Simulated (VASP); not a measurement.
# Mg3O2 (P-3m1) in VASP: further runs

Runs on Mg3O2. Level: PBE. Tasks: single point.

All numbers are computed with VASP 6.6.1; they aren't measurements. Logs are shortened: lines on timing, memory, paths and dates and some standing lists are left out, and cuts for length are marked.

## Step 1: The cell of the first run

It takes space group P-3m1 (No. 164, trigonal). The conventional cell has a = 3.050 Å, b = 3.050 Å, c = 7.487 Å, α = 90.00°, β = 90.00°, γ = 120.00°. Mg (site symmetry 3m) has 3 O at 2.16 Å within 2.9 Å. Mg (site symmetry -3m) has 6 O at 2.14 Å within 2.8 Å. O (site symmetry 3m) has 6 Mg at 2.14 to 2.16 Å within 2.8 Å.

## Step 2: Single point, PBE, collinear spin, ferromagnetic start

Contents of INCAR:

```
SYSTEM = Mg3O2
PREC     = Accurate       ! precision mode
ENCUT    = 600            ! plane-wave cutoff, eV
EDIFF    = 1E-6           ! SCF threshold, eV
ISMEAR   = 0              ! smearing method
SIGMA    = 0.1            ! smearing width, eV
LREAL    = .FALSE.        ! projectors in reciprocal space
LASPH    = .TRUE.         ! aspherical terms in the spheres
NELM     = 200            ! most SCF steps
ALGO     = Normal         ! electronic algorithm
ISIF     = 2              ! what is computed and relaxed
LWAVE    = .FALSE.        ! write WAVECAR
LCHARG   = .FALSE.        ! write CHGCAR
ISPIN    = 2              ! spin polarisation
MAGMOM   = 0 0 0 1 1      ! initial moments
LORBIT   = 11             ! projections on sites
GGA      = PE             ! functional
NBANDS   = 21             ! bands
GGA_COMPAT= .FALSE.
```

Contents of KPOINTS:

```
regular mesh
0
G
  6 6 2
  0 0 0
```

Contents of POSCAR:

```
Mg3O2
1.0
    3.0504405127      0.0000000000      0.0000000000
   -1.5252202563      2.6417589767      0.0000000000
    0.0000000000      0.0000000000      7.4866430513
Mg O
3 2
Direct
    0.6666666667      0.3333333333      0.3300284613
    0.3333333333      0.6666666667      0.6699715387
    0.0000000000      0.0000000000      0.0000000000
    0.3333333333      0.6666666667      0.1626963017
    0.6666666667      0.3333333333      0.8373036983
```

Potentials or basis: VASP PAW PBE potentials, release 64 (Mg, O).

On the command line:

```bash
$ cat potpaw_PBE.64/Mg/POTCAR potpaw_PBE.64/O/POTCAR > POTCAR
$ mpirun -np 1 vasp_std > vasp.out
```

OUTCAR:

```text
SYSTEM = Mg3O2
   PREC = Accurate
   ENCUT = 600
   EDIFF = 1E-6
   ISMEAR = 0
   LREAL = .FALSE.
   LASPH = .TRUE.
   NELM = 200
   ISIF = 2
   ISPIN = 2
   LORBIT = 11
   GGA = PE

 ion  position               nearest neighbor table
   1  0.667  0.333  0.330-   4 2.16   4 2.16   4 2.16   3 3.03   3 3.03   3 3.03   2 3.09   2 3.09
                             2 3.09
   2  0.333  0.667  0.670-   5 2.16   5 2.16   5 2.16   3 3.03   3 3.03   3 3.03   1 3.09   1 3.09
                             1 3.09
   3  0.000  0.000  0.000-   4 2.14   5 2.14   4 2.14   5 2.14   5 2.14   4 2.14   1 3.03   2 3.03
                             2 3.03   1 3.03   2 3.03   1 3.03
   4  0.333  0.667  0.163-   3 2.14   3 2.14   3 2.14   1 2.16   1 2.16   1 2.16
   5  0.667  0.333  0.837-   3 2.14   3 2.14   3 2.14   2 2.16   2 2.16   2 2.16

  LATTYP: Found a hexagonal cell.
 ALAT       =     3.0504405127
 C/A-ratio  =     2.4542825930

  Lattice vectors:

 A1 = (   3.0504405127,   0.0000000000,   0.0000000000)
 A2 = (  -1.5252202563,   2.6417589767,   0.0000000000)
 A3 = (   0.0000000000,   0.0000000000,   7.4866430513)

Analysis of symmetry for initial positions (statically):
=====================================================================
 Subroutine PRICEL returns:
 Original cell was already a primitive cell.

 Routine SETGRP: Setting up the symmetry group for a
 hexagonal supercell.

 Subroutine GETGRP returns: Found 12 space group operations
 (whereof 12 operations were pure point group operations)
 out of a pool of 24 trial point group operations.

The static configuration has the point symmetry D_3d.

Analysis of symmetry for dynamics (positions and initial velocities):
=====================================================================
 Subroutine PRICEL returns:
 Original cell was already a primitive cell.

 Routine SETGRP: Setting up the symmetry group for a
 hexagonal supercell.

 Subroutine GETGRP returns: Found 12 space group operations
 (whereof 12 operations were pure point group operations)
 out of a pool of 24 trial point group operations.

The dynamic configuration has the point symmetry D_3d.

Analysis of structural, dynamic, and magnetic symmetry:
=====================================================================
 Subroutine PRICEL returns:
 Original cell was already a primitive cell.

 Routine SETGRP: Setting up the symmetry group for a
[... 129 lines left out ...]
   IVDW    =     0    specifies the selected vdW correction
   LEPSILON=     F    determine dielectric tensor
   LRPA    =     F    only Hartree local field effects (RPA)
 spin polarized calculation
 Gauss-broadening in eV      SIGMA  =   0.10
  energy-cutoff  :      600.00
  volume of cell :       60.33
 maximum number of plane-waves:      2040
   NGX = 13   NGY = 13   NGZ = 29

 number of electron      18.0000006 magnetization       0.2927066

 number of electron      18.0000006 magnetization      -0.0042507

 Free energy of the ion-electron system (eV)
  ---------------------------------------------------
  ext. energy  EPLUGINS =         0.00000000
  ---------------------------------------------------
  free energy    TOTEN  =       -24.64014448 eV

  energy without entropy =      -24.63558441  energy(sigma->0) =      -24.63786445

 E-fermi :   5.6243     XC(G=0): -10.1336

 val. band max:        5.6112261747   @ k =   0.5000  -0.0000   0.5000
 cond. band min:       5.6374091021   @ k =   0.5000  -0.0000   0.0000
 fundamental gap:      0.0261829274
 Fermi energy:         5.6243062661

 spin component 1

 k-point     1 :       0.0000    0.0000    0.0000
  band No.  band energies     occupation
      1     -15.0706      1.00000
      2     -14.4605      1.00000
      3      -2.5309      1.00000
      4      -0.1081      1.00000
      5       0.9730      1.00000
      6       1.1485      1.00000
[... 325 lines left out ...]
     20      16.7761      0.00000
     21      19.6406      0.00000
 Fermi energy:         5.6243062661

 spin component 2

 k-point     1 :       0.0000    0.0000    0.0000
  band No.  band energies     occupation
      1     -15.0707      1.00000
      2     -14.4606      1.00000
      3      -2.5325      1.00000
      4      -0.1085      1.00000
      5       0.9688      1.00000
      6       1.1484      1.00000
[... 325 lines left out ...]
     20      16.7744      0.00000
     21      19.6403      0.00000

------------------------ aborting loop because EDIFF is reached ----------------------------------------

  FORCE on cell =-STRESS in cart. coord.  units (eV):
  Direction    XX          YY          ZZ          XY          YZ          ZX
  --------------------------------------------------------------------------------------
  -------------------------------------------------------------------------------------
  Total       -0.3558072     -0.3558072     -0.0653239     -0.0000000      0.0000000      0.0000000
  in kB       -9.4489257     -9.4489257     -1.7347608     -0.0000000      0.0000000      0.0000000
  external PRESSURE =      -6.8775374 kB  Pullay stress =       0.0000000 kB

 VOLUME and BASIS-vectors are now :
 -----------------------------------------------------------------------------
  energy-cutoff  :      600.00
  volume of cell :       60.33
      direct lattice vectors                 reciprocal lattice vectors
     3.050440513  0.000000000  0.000000000     0.327821505  0.189267834  0.000000000
    -1.525220256  2.641758977  0.000000000     0.000000000  0.378535668  0.000000000
     0.000000000  0.000000000  7.486643051     0.000000000  0.000000000  0.133571214

 POSITION                                       TOTAL-FORCE (eV/Angst)
 -----------------------------------------------------------------------------------
      1.52522      0.88059      2.47081         0.000000      0.000000      0.025766
     -0.00000      1.76117      5.01584         0.000000     -0.000000     -0.025766
      0.00000      0.00000      0.00000         0.000000      0.000000      0.000000
     -0.00000      1.76117      1.21805         0.000000     -0.000000     -0.022629
      1.52522      0.88059      6.26859        -0.000000      0.000000      0.022629
 -----------------------------------------------------------------------------------
    total drift:                                0.000000     -0.000000     -0.000000

  FREE ENERGIE OF THE ION-ELECTRON SYSTEM (eV)
  ---------------------------------------------------
  free  energy   TOTEN  =       -24.6401444810 eV

  energy  without entropy=      -24.6355844144  energy(sigma->0) =      -24.63786445

 total charge

# of ion       s       p       d       tot
------------------------------------------
    1        0.176   0.150   0.042   0.368
    2        0.176   0.150   0.042   0.368
    3        0.143   0.163   0.070   0.376
    4        1.546   3.512   0.000   5.057
    5        1.546   3.512   0.000   5.057
--------------------------------------------------
tot          3.585   7.487   0.154  11.225

 magnetization (x)

# of ion       s       p       d       tot
------------------------------------------
    1       -0.000  -0.000  -0.000  -0.000
    2       -0.000  -0.000  -0.000  -0.000
    3       -0.000  -0.000  -0.000  -0.000
    4       -0.000  -0.000   0.000  -0.000
    5       -0.000  -0.000   0.000  -0.000
--------------------------------------------------
tot         -0.000  -0.000  -0.000  -0.001
```

OSZICAR:

```text
N       E                     dE             d eps       ncg     rms          rms(c)
DAV:   1     0.699055005238E+02    0.69906E+02   -0.88352E+03  1224   0.828E+02
DAV:   2    -0.218886855093E+02   -0.91794E+02   -0.84950E+02  1388   0.177E+02
DAV:   3    -0.273498169953E+02   -0.54611E+01   -0.53934E+01  1467   0.403E+01
DAV:   4    -0.273756987417E+02   -0.25882E-01   -0.25880E-01  1333   0.314E+00
DAV:   5    -0.273758221044E+02   -0.12336E-03   -0.12336E-03  1467   0.213E-01    0.131E+01
DAV:   6    -0.245819321185E+02    0.27939E+01   -0.93252E+00  1323   0.197E+01    0.384E+00
DAV:   7    -0.246451555010E+02   -0.63223E-01   -0.35982E-01  1307   0.347E+00    0.218E+00
DAV:   8    -0.246285253287E+02    0.16630E-01   -0.13763E-01  1363   0.276E+00    0.640E-01
DAV:   9    -0.246378258142E+02   -0.93005E-02   -0.12567E-02  1321   0.674E-01    0.217E-01
DAV:  10    -0.246400473253E+02   -0.22215E-02   -0.41783E-03  1367   0.381E-01    0.120E-01
DAV:  11    -0.246401012074E+02   -0.53882E-04   -0.59120E-04  1373   0.154E-01    0.478E-02
DAV:  12    -0.246401477856E+02   -0.46578E-04   -0.10623E-04  1473   0.769E-02    0.354E-02
DAV:  13    -0.246401439724E+02    0.38132E-05   -0.15700E-05  1421   0.264E-02    0.171E-02
DAV:  14    -0.246401446192E+02   -0.64681E-06   -0.19390E-05  1420   0.250E-02    0.484E-03
DAV:  15    -0.246401444810E+02    0.13826E-06   -0.44786E-07   738   0.446E-03
   1 F= -.24640144E+02 E0= -.24637864E+02  d E =-.456007E-02  mag=    -0.0033
```

stdout:

```text
POSCAR found type information on POSCAR MgO
 POSCAR found :  2 types and       5 ions
 scaLAPACK will be used
 LDA part: xc-table for (Slater+PW92), standard interpolation
 POSCAR, INCAR and KPOINTS ok, starting setup
 FFT: planning ... GRIDC
 FFT: planning ... GRID_SOFT
 FFT: planning ... GRID
 WAVECAR not read
 entering main loop
```

It took 63 s on 1 thread of Intel Xeon 8481C, shared host; peak memory 0.22 GiB.

Results:

```
Free energy                                           : -24.6401 eV
Pressure                                              : -0.7 GPa
Largest force                                         : 0.026 eV/Å
Band gap on the k mesh                                : zero (filled and empty bands overlap)
Net moment                                            : 0.00 μB per cell
Valence electrons inside the program's atomic spheres : Mg 0.37, 0.38 (each value once); O 5.06
```

Forces on the atoms (eV/Å):
```
Mg   0.000  0.000  0.026
Mg   0.000  0.000 -0.026
Mg   0.000  0.000  0.000
O    0.000  0.000 -0.023
O    0.000  0.000  0.023
```

Caveat: the k points lie up to 0.42 Å⁻¹ apart, too coarse for converged energies and pressures of a metal.

## Step 3: Single point, PBE

This run uses another cell than the first one, of 12.47 Å³/atom.

Contents of INCAR:

```
SYSTEM = Mg3O2
  PREC = Accurate
  ENCUT = 600
  EDIFF = 1E-6
  ISMEAR = 0
  SIGMA = 0.2
  LREAL = .FALSE.
  LASPH = .TRUE.
  NELM = 120
  ALGO = Normal
  ISIF = 2
  LWAVE = .FALSE.
  LCHARG = .FALSE.
  GGA = PE
  NBANDS = 17
  GGA_COMPAT = .FALSE.
```

Contents of KPOINTS:

```
regular mesh
0
G
  5 5 4
  0 0 0
```

Contents of POSCAR:

```
Mg3O2
1.0
    3.9150113201     -0.0000000029      0.0000000000
   -1.9575056575      3.3904992607      0.0000000000
    0.0000000000      0.0000000000      4.6963963879
Mg O
3 2
Direct
    0.6666666667      0.3333333333      0.3279046218
    0.3333333333      0.6666666667      0.6720953782
    0.0000000000      0.0000000000      0.0000000000
    0.6666666667      0.3333333333      0.8223085594
    0.3333333333      0.6666666667      0.1776914406
```

Potentials or basis: VASP PAW PBE potentials, release 64 (Mg, O).

On the command line:

```bash
$ cat potpaw_PBE.64/Mg/POTCAR potpaw_PBE.64/O/POTCAR > POTCAR
$ mpirun -np 1 vasp_std > vasp.out
```

Wall time 24 s (1 thread of Intel Xeon (Emerald Rapids), shared host); peak memory 0.19 GiB.

It converged, with:

- Free energy: -20.3747 eV
- Pressure: -0.4 GPa
- Largest force: 0.052 eV/Å
- Band gap on the k mesh: zero (bands 9 and 10 overlap by 0.75 eV)

Forces in eV/Å, atoms in the order of the input:
```
Mg   0.000  0.000 -0.007
Mg   0.000  0.000  0.007
Mg   0.000  0.000  0.000
O    0.000  0.000 -0.052
O    0.000  0.000  0.052
```

Stress tensor (GPa, compression positive):
```
 0.01  0.00  0.00
 0.00  0.01  0.00
 0.00  0.00 -1.25
```

Levels at points of the mesh, in eV from the Fermi level:
```tsv
k point	band 7	band 8	band 9	band 10	band 11	band 12
(0.00, 0.00, 0.00)	-4.64	-4.64	-3.98	1.31	4.16	4.19
(0.00, 0.00, 0.50)	-4.75	-4.75	-0.99	-0.85	4.27	4.27
```

Caveat: the k points lie up to 0.37 Å⁻¹ apart, too coarse for converged energies and pressures of a metal; semilocal functionals underestimate gaps, and a narrow one can read as zero.

## Step 4: Single point, PBE, collinear spin, ferromagnetic start

Contents of INCAR:

```
  PREC = Accurate
  ENCUT = 600
  EDIFF = 1E-6
  ISMEAR = 0
  SIGMA = 0.1
  LREAL = F
  LASPH = T
  NELM = 200
  ALGO = Normal
  ISIF = 2
  LWAVE = F
  LCHARG = F
  ISPIN = 2
  MAGMOM = 0 0 0 1 1
  LORBIT = 11
  GGA = PE
  NBANDS = 21
  GGA_COMPAT = F
```

Contents of KPOINTS:

```
regular mesh
0
Gamma
  6 6 2
```

Contents of POSCAR:

```
Mg3O2
1.0
    3.0504405127      0.0000000000      0.0000000000
   -1.5252202563      2.6417589767      0.0000000000
    0.0000000000      0.0000000000      7.4866430513
Mg O
3 2
Direct
    0.6666666667      0.3333333333      0.3300284613
    0.3333333333      0.6666666667      0.6699715387
    0.0000000000      0.0000000000      0.0000000000
    0.3333333333      0.6666666667      0.1626963017
    0.6666666667      0.3333333333      0.8373036983
```

On the command line:

```bash
$ cat potpaw_PBE.64/Mg/POTCAR potpaw_PBE.64/O/POTCAR > POTCAR
$ mpirun -np 1 vasp_std > vasp.out
```

It took 25 s on 1 thread of Intel Xeon 8481C, shared host; peak memory 0.22 GiB.

Results (log left out):

```
Free energy                                           : -24.6401 eV
Pressure                                              : -0.7 GPa
Largest force                                         : 0.026 eV/Å
Band gap on the k mesh                                : zero (filled and empty bands overlap)
Net moment                                            : 0.00 μB per cell
Valence electrons inside the program's atomic spheres : Mg 0.37, 0.38 (each value once); O 5.06
```

Forces on the atoms (eV/Å):
```
Mg   0.000  0.000  0.026
Mg   0.000  0.000 -0.026
Mg   0.000  0.000  0.000
O    0.000  0.000 -0.023
O    0.000  0.000  0.023
```

Stress tensor (GPa, compression positive):
```
-0.94  0.00  0.00
 0.00 -0.94  0.00
 0.00  0.00 -0.17
```

Levels at points of the mesh, in eV from the Fermi level:
Spin up:
```
           k point  band 7  band 8  band 9  band 10  band 11  band 12
(0.00, 0.00, 0.00)   -4.48   -4.16   -4.16     1.15     1.78     4.76
(0.50, 0.00, 0.00)   -5.13   -4.76   -0.56     0.02     2.93     5.19
(0.00, 0.00, 0.50)   -4.16   -4.16   -3.28    -0.46     3.11     4.62
(0.50, 0.00, 0.50)   -5.13   -4.76   -0.79    -0.01     3.38     4.71
```
Spin down:
```
           k point  band 5  band 6  band 7  band 8  band 9  band 10  band 11  band 12  band 13  band 14
(0.00, 0.00, 0.00)   -4.66   -4.48   -4.48   -4.16   -4.16     1.15     1.78     4.76     8.14    11.44
(0.50, 0.00, 0.00)   -5.82   -5.38   -5.13   -4.76   -0.56     0.01     2.93     5.19     5.44     6.39
(0.00, 0.00, 0.50)   -4.48   -4.48   -4.16   -4.16   -3.29    -0.46     3.11     4.62     9.16     9.44
(0.50, 0.00, 0.50)   -5.70   -5.39   -5.13   -4.76   -0.79    -0.02     3.38     4.70     6.18     6.43
```

Caveat: the k points lie up to 0.42 Å⁻¹ apart, too coarse for converged energies and pressures of a metal.

The gap in the log of VASP goes by the Fermi energy; the results here count the filled bands.